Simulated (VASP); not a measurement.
A run of VASP 6.6.1:

The input POSCAR:

```
VOs
1.0
    3.1139493570      0.0000000000      0.0000000000
    0.0000000000      3.1139493570      0.0000000000
    0.0000000000      0.0000000000      3.1139493570
V Os
1 1
Direct
    0.0000000000      0.0000000000      0.0000000000
    0.5000000000      0.5000000000      0.5000000000
```

Contents of INCAR.step1:

```
SYSTEM = VOs
ALGO = Normal
EDIFF = 1E-4
ENCUT = 520
GGA = PE
ISMEAR = 1
ISPIN = 2
LASPH = .TRUE.
LCHARG = .FALSE.
LMAXMIX = 4
LREAL = .FALSE.
LWAVE = .TRUE.
MAGMOM = 2 0
NBANDS = 22
NELM = 150
PREC = Accurate
SIGMA = 0.1
```

INCAR.step2

```
SYSTEM = VOs
ALGO = Normal
EDIFF = 1E-6
ENCUT = 520
ISIF = 2
ISMEAR = 1
ISPIN = 2
ISTART = 1
LASPH = .TRUE.
LCHARG = .FALSE.
LMAXMIX = 4
LMIXTAU = .TRUE.
LORBIT = 11
LREAL = .FALSE.
LWAVE = .FALSE.
MAGMOM = 2 0
METAGGA = R2SCAN
NBANDS = 22
NELM = 150
PREC = Accurate
SIGMA = 0.1
```

KPOINTS

```
k-points
0
G
  8 8 8
  0 0 0
```

Potentials or basis: VASP PAW PBE potentials, release 64 (V_sv, Os).

The run is started by

```console
$ cat potpaw_PBE.64/V_sv/POTCAR potpaw_PBE.64/Os/POTCAR > POTCAR
$ cp INCAR.step1 INCAR
$ mpirun -np 1 vasp_std > vasp.out
$ cp INCAR.step2 INCAR
$ mpirun -np 1 vasp_std > vasp.out
```

Hardware: 1 thread of Intel(R) Xeon(R) 6975P-C (Granite Rapids), with other jobs on the host.

Problem. Estimate the wall time of this run.

Solution. Wall time 67 s on 1 thread of Intel(R) Xeon(R) 6975P-C (Granite Rapids), on a shared host, peak memory 0.18 GiB. Counts: k points 35.
